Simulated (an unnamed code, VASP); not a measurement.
## One calculation of Al32H, two programs

```
CELL_PARAMETERS angstrom
5.62884 0.00000 0.00000
-2.81442 4.87472 0.00000
0.00000 0.00000 33.55495
ATOMIC_POSITIONS crystal
Al 0.16667 0.33333 0.11921
Al 0.16667 0.83333 0.11921
Al 0.66667 0.33333 0.11921
Al 0.66667 0.83333 0.11921
Al 0.00000 0.00000 0.18806
Al 0.00000 0.50000 0.18806
Al 0.50000 0.00000 0.18806
Al 0.50000 0.50000 0.18806
Al 0.33333 0.16667 0.25691
Al 0.33333 0.66667 0.25691
Al 0.83333 0.16667 0.25691
Al 0.83333 0.66667 0.25691
Al 0.00000 0.00000 0.32576
Al 0.00000 0.50000 0.32576
Al 0.50000 0.00000 0.32576
Al 0.50000 0.50000 0.32576
Al 0.16667 0.33333 0.39414
Al 0.16667 0.83333 0.39414
Al 0.66667 0.33333 0.39414
Al 0.66667 0.83333 0.39414
Al 0.00000 0.00000 0.46326
Al 0.00000 0.50000 0.46326
Al 0.50000 0.00000 0.46326
Al 0.50000 0.50000 0.46326
Al 0.33333 0.16667 0.53270
Al 0.33333 0.66667 0.53270
Al 0.83333 0.16667 0.53270
Al 0.83333 0.66667 0.53270
Al 0.00000 0.00000 0.60364
Al 0.00000 0.50000 0.60364
Al 0.50000 0.00000 0.60364
Al 0.50000 0.50000 0.60364
H 0.16667 0.33333 0.67814
```

Alike in both runs: task single point; functional PBE; dispersion D3(BJ); k mesh 6 × 6 × 1; occupations gaussian, width 0.1 eV; no spin polarisation.

```csv
,VASP,unnamed code
version,VASP 6.6.1,unnamed code
potentials or method,"VASP PAW PBE potentials, release 64 (Al, H)","scalar-relativistic, plane waves, PAW"
plane-wave cutoff (eV),520,420
valence electrons in the cell,97,97
```

VASP gave:

| Quantity | Value |
| --- | --- |
| gap on the k mesh at the Fermi level (eV) | none |
| rms of the force components (eV/Å) | 0.151 |

Task: What did the unnamed code give for the same quantities?

Result: gap on the k mesh at the Fermi level (eV): none; rms of the force components (eV/Å): 0.150.

Atom by atom the forces differ by 0.001 eV/Å (rms over components). A gap of «none» marks a metal or a gap that the smearing closes.

How long it took:

|  | VASP | unnamed code |
| --- | --- | --- |
| wall time | not given | 33 s |
| run on | 1 core | 2 threads |
| processor | Intel Xeon 8259CL | Arm Neoverse V1 |
| launch command | `mpirun -np 1 vasp_std > vasp.out` | `dft run input.yaml --threads 2 --pin off --max-ram 6144MiB --backend cpu --events-out ev --progress --plain --runs-dir out` |

Each time is that of a single run on a shared host, so it is rough. A run may also have computed things that aren't shown. The unnamed code was a development build.
